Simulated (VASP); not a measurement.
# SrO (Fm-3m) in VASP: vibrations by perturbation theory with PBE

Aim: the vibrations by perturbation theory of SrO with PBE.

Everything below comes from runs of VASP 6.6.1. Logs are shortened: lines on timing, memory, paths and dates and some standing lists are left out, and cuts for length are marked.

## 1. The cell of the first run

Symmetry: Fm-3m, No. 225, cubic system. The conventional cell has a = 5.065 Å, b = 5.065 Å, c = 5.065 Å, α = 90.00°, β = 90.00°, γ = 90.00°. Sr (site symmetry m-3m) has 6 O at 2.53 Å within 3.3 Å. Within 3.3 Å of O (site symmetry m-3m) lie 6 Sr at 2.53 Å.

## 2. Vibrations by perturbation theory, PBE

The input, INCAR:

```
ALGO = Normal ; EDIFF = 1E-8
ENCUT = 600 ; GGA = PE
GGA_COMPAT = False ; IBRION = 8
ISIF = 2 ; ISMEAR = 0
LASPH = True ; LCHARG = False
LEPSILON = True ; LREAL = False
LWAVE = False ; NBANDS = 15
NELM = 120 ; NSW = 1
PREC = Accurate ; SIGMA = 0.01
```

The input, KPOINTS:

```
k-points
0
Gamma
  8 8 8
```

The input, POSCAR:

```
SrO
1.0
    0.0000000000      2.5323344001      2.5323344001
    2.5323344001      0.0000000000      2.5323344001
    2.5323344001      2.5323344001      0.0000000000
Sr O
1 1
Direct
    0.0000000000      0.0000000000      0.0000000000
    0.5000000000      0.5000000000      0.5000000000
```

Potentials or basis: VASP PAW PBE potentials, release 64 (Sr_sv, O).

Run with:

```
> cat potpaw_PBE.64/Sr_sv/POTCAR potpaw_PBE.64/O/POTCAR > POTCAR
> mpirun -np 1 vasp_std > vasp.out
```

OUTCAR:

```text
EDIFF = 1E-8
   ENCUT = 600
   GGA = PE
   IBRION = 8
   ISIF = 2
   ISMEAR = 0
   LASPH = True
   LEPSILON = True
   LREAL = False
   NELM = 120
   NSW = 1
   PREC = Accurate

 ion  position               nearest neighbor table
   1  0.000  0.000  0.000-   2 2.53   2 2.53   2 2.53   2 2.53   2 2.53   2 2.53
   2  0.500  0.500  0.500-   1 2.53   1 2.53   1 2.53   1 2.53   1 2.53   1 2.53

  LATTYP: Found a face centered cubic cell.
 ALAT       =     5.0646688002

  Lattice vectors:

 A1 = (   0.0000000000,   2.5323344001,   2.5323344001)
 A2 = (   2.5323344001,   0.0000000000,   2.5323344001)
 A3 = (   2.5323344001,   2.5323344001,   0.0000000000)

Analysis of symmetry for initial positions (statically):
=====================================================================
 Subroutine PRICEL returns:
 Original cell was already a primitive cell.

 Routine SETGRP: Setting up the symmetry group for a
 face centered cubic supercell.

 Subroutine GETGRP returns: Found 48 space group operations
 (whereof 48 operations were pure point group operations)
 out of a pool of 48 trial point group operations.

The static configuration has the point symmetry O_h .

Analysis of symmetry for dynamics (positions and initial velocities):
=====================================================================
 Subroutine PRICEL returns:
 Original cell was already a primitive cell.

 Routine SETGRP: Setting up the symmetry group for a
 face centered cubic supercell.

 Subroutine GETGRP returns: Found 48 space group operations
 (whereof 48 operations were pure point group operations)
 out of a pool of 48 trial point group operations.

The dynamic configuration has the point symmetry O_h .

 Subroutine INISYM returns: Found 48 space group operations
 (whereof 48 operations are pure point group operations),
 and found     1 'primitive' translations

----------------------------------------------------------------------------------------

                                     Primitive cell

  volume of cell :      32.4783

  direct lattice vectors                    reciprocal lattice vectors
     0.000000000  2.532334400  2.532334400    -0.197446277  0.197446277  0.197446277
     2.532334400  0.000000000  2.532334400     0.197446277 -0.197446277  0.197446277
     2.532334400  2.532334400  0.000000000     0.197446277  0.197446277 -0.197446277

  length of vectors
     3.581261653  3.581261653  3.581261653     0.341986984  0.341986984  0.341986984

  position of ions in fractional coordinates (direct lattice)
     0.000000000  0.000000000  0.000000000
     0.500000000  0.500000000  0.500000000

  ion indices of the primitive-cell ions
   primitive index   ion index
                 1           1
                 2           2

----------------------------------------------------------------------------------------

 KPOINTS: k-points

Automatic generation of k-mesh.
 Grid dimensions read from file:
 generate k-points for:    8    8    8

 Generating k-lattice:

  Cartesian coordinates                     Fractional coordinates (reciprocal lattice)
[... 581 lines left out ...]
 Free energy of the ion-electron system (eV)
  ---------------------------------------------------
  ---------------------------------------------------
  free energy    TOTEN  =        -0.28080393 eV

  energy without entropy =       -0.28080393

------------------------ aborting loop because EDIFF is reached ----------------------------------------

--------------------------------------- Ionic step        2  -------------------------------------------

------------------------ aborting loop because EDIFF is reached ----------------------------------------

--------------------------------------- Ionic step        3  -------------------------------------------

------------------------ aborting loop because EDIFF is reached ----------------------------------------

 PIEZOELECTRIC TENSOR FIELD DIRECTION 3  (e Angst)
 -----------------------------------------------------------------------------
     0.00003  0.00000  0.00000           ( -0.00001  0.00000  0.00000)
     0.00000  0.00003 -0.00000           (  0.00000 -0.00001  0.00000)
     0.00000  0.00000 -0.00075           (  0.00000  0.00000 -0.00001)

 PIEZOELECTRIC TENSOR FIELD DIRECTION 3  (C/m^2)
 -----------------------------------------------------------------------------
     0.00001  0.00000  0.00000
     0.00000  0.00001 -0.00000
     0.00000  0.00000 -0.00037

--------------------------------------- Ionic step        4  -------------------------------------------

------------------------ aborting loop because EDIFF is reached ----------------------------------------

[... ionic steps 5 to 6 ...]

--------------------------------------- Ionic step        7  -------------------------------------------

 Free energy of the ion-electron system (eV)
  ---------------------------------------------------
  ---------------------------------------------------
  free energy    TOTEN  =        -0.36662142 eV

  energy without entropy =       -0.36662142

------------------------ aborting loop because EDIFF is reached ----------------------------------------

 INTERNAL STRAIN TENSOR  FOR ION    2  DIRECTION 1   (eV/Angst):
 -----------------------------------------------------------------------------
     0.00099  0.00000  0.00000
     0.00000 -0.00435  0.00000
     0.00000  0.00000 -0.00435

 MACROSCOPIC STATIC DIELECTRIC TENSOR (including local field effects in DFT)
 ------------------------------------------------------
           3.842198     0.000000     0.000000
          -0.000000     3.842198     0.000000
           0.000000     0.000000     3.842198
 ------------------------------------------------------

 PIEZOELECTRIC TENSOR (including local field effects)  for field in x, y, z        (e  Angst)
          XX          YY          ZZ          XY          YZ          ZX
  --------------------------------------------------------------------------------
  x     0.00000     0.00000     0.00000     0.00000     0.00000     0.00000
  y     0.00000     0.00000     0.00000     0.00000     0.00000     0.00000
  z     0.00000     0.00000     0.00000     0.00000     0.00000     0.00000

 PIEZOELECTRIC TENSOR (including local field effects)  for field in x, y, z        (C/m^2)
          XX          YY          ZZ          XY          YZ          ZX
  --------------------------------------------------------------------------------
  x     0.00000     0.00000     0.00000     0.00000     0.00000     0.00000
  y     0.00000     0.00000     0.00000     0.00000     0.00000     0.00000
  z     0.00000     0.00000     0.00000     0.00000     0.00000     0.00000

 BORN EFFECTIVE CHARGES (including local field effects) (in |e|, cummulative output)
 ---------------------------------------------------------------------------------
 ion    1
    1     2.48481    -0.00000     0.00000
    2     0.00000     2.48481     0.00000
    3     0.00000     0.00000     2.48481
 ion    2
    1    -2.48481     0.00000     0.00000
    2    -0.00000    -2.48481     0.00000
    3     0.00000     0.00000    -2.48481

 INTERNAL STRAIN TENSOR FOR ION    2 for displacements in x,y,z  (eV/Angst):
          X           Y           Z          XY          YZ          ZX
  --------------------------------------------------------------------------------
  x     0.00000     0.00000     0.00000     0.00000     0.00000     0.00000
  y     0.00000     0.00000     0.00000     0.00000     0.00000     0.00000
  z     0.00000     0.00000     0.00000     0.00000     0.00000     0.00000

 SECOND DERIVATIVES (NOT SYMMETRIZED)
 ------------------------------------
               1X          1Y          1Z          2X          2Y          2Z
  1X    -2.892028    0.000000    0.000000    2.892028    0.000000    0.000000
  1Y     0.000000   -2.892028    0.000000    0.000000    2.892028    0.000000
  1Z     0.000000    0.000000   -2.892028    0.000000    0.000000    2.892028
  2X     2.886302    0.000000    0.000000   -2.886302    0.000000    0.000000
  2Y     0.000000    2.886302    0.000000    0.000000   -2.886302    0.000000
  2Z     0.000000    0.000000    2.886302    0.000000    0.000000   -2.886302

 Eigenvectors and eigenvalues of the dynamical matrix
 ----------------------------------------------------

   1 f  =    7.221848 THz    45.376207 2PiTHz  240.894905 cm-1    29.867148 meV
             X         Y         Z           dx          dy          dz
      0.000000  0.000000  0.000000    -0.393280    0.000000    0.000000
      2.532334  2.532334  2.532334     0.919419    0.000000    0.000000
[... 21 lines left out ...]
   6 f/i=    0.002588 THz     0.016259 2PiTHz    0.086315 cm-1     0.010702 meV
             X         Y         Z           dx          dy          dz
      0.000000  0.000000  0.000000     0.000000    0.000000    0.919419
      2.532334  2.532334  2.532334     0.000000    0.000000    0.393280

--------------------------------------------------------------------------------------------------------

 MACROSCOPIC STATIC DIELECTRIC TENSOR IONIC CONTRIBUTION
 ------------------------------------------------------
          11.906587    -0.000000     0.000000
          -0.000000    11.906587     0.000000
           0.000000     0.000000    11.906587
 ------------------------------------------------------

 ELASTIC MODULI CONTR FROM IONIC RELAXATION (kBar)
 Direction    XX          YY          ZZ          XY          YZ          ZX
 --------------------------------------------------------------------------------
 XX           0.0000      0.0000      0.0000      0.0000      0.0000      0.0000
 YY           0.0000      0.0000      0.0000      0.0000      0.0000      0.0000
 ZZ           0.0000      0.0000      0.0000      0.0000      0.0000      0.0000
 XY           0.0000      0.0000      0.0000      0.0000      0.0000      0.0000
 YZ           0.0000      0.0000      0.0000      0.0000      0.0000      0.0000
 ZX           0.0000      0.0000      0.0000      0.0000      0.0000      0.0000
 --------------------------------------------------------------------------------

 PIEZOELECTRIC TENSOR IONIC CONTR  for field in x, y, z        (C/m^2)
          XX          YY          ZZ          XY          YZ          ZX
  --------------------------------------------------------------------------------
  x     0.00000     0.00000     0.00000     0.00000     0.00000     0.00000
  y     0.00000     0.00000     0.00000     0.00000     0.00000     0.00000
  z     0.00000     0.00000     0.00000     0.00000     0.00000     0.00000
```

It took 8.6 min on 1 thread of Intel Xeon 8481C, shared host; peak memory 0.25 GiB.

Results:

```yaml
Electronic_dielectric_tensor_diagonal: 3.84
Born_charges_mean_of_the_diagonal: Sr +2.48; O -2.48 e
Highest_phonon_frequency_at_Γ_LO-TO_splitting_left_out: 241 cm⁻¹
```

Phonon frequencies in cm⁻¹ (negative: imaginary):
```
              q point        frequencies
(0.000, 0.000, 0.000)  0 0 0 241 241 241
```

Electronic dielectric tensor:
```
3.84 0.00 0.00
0.00 3.84 0.00
0.00 0.00 3.84
```

Born effective charge tensors (e):
atom 1, Sr
```
2.48 0.00 0.00
0.00 2.48 0.00
0.00 0.00 2.48
```
atom 2, O
```
-2.48  0.00  0.00
 0.00 -2.48  0.00
 0.00  0.00 -2.48
```

Caveat: the cell stands under pressure or tension, which shifts response properties.
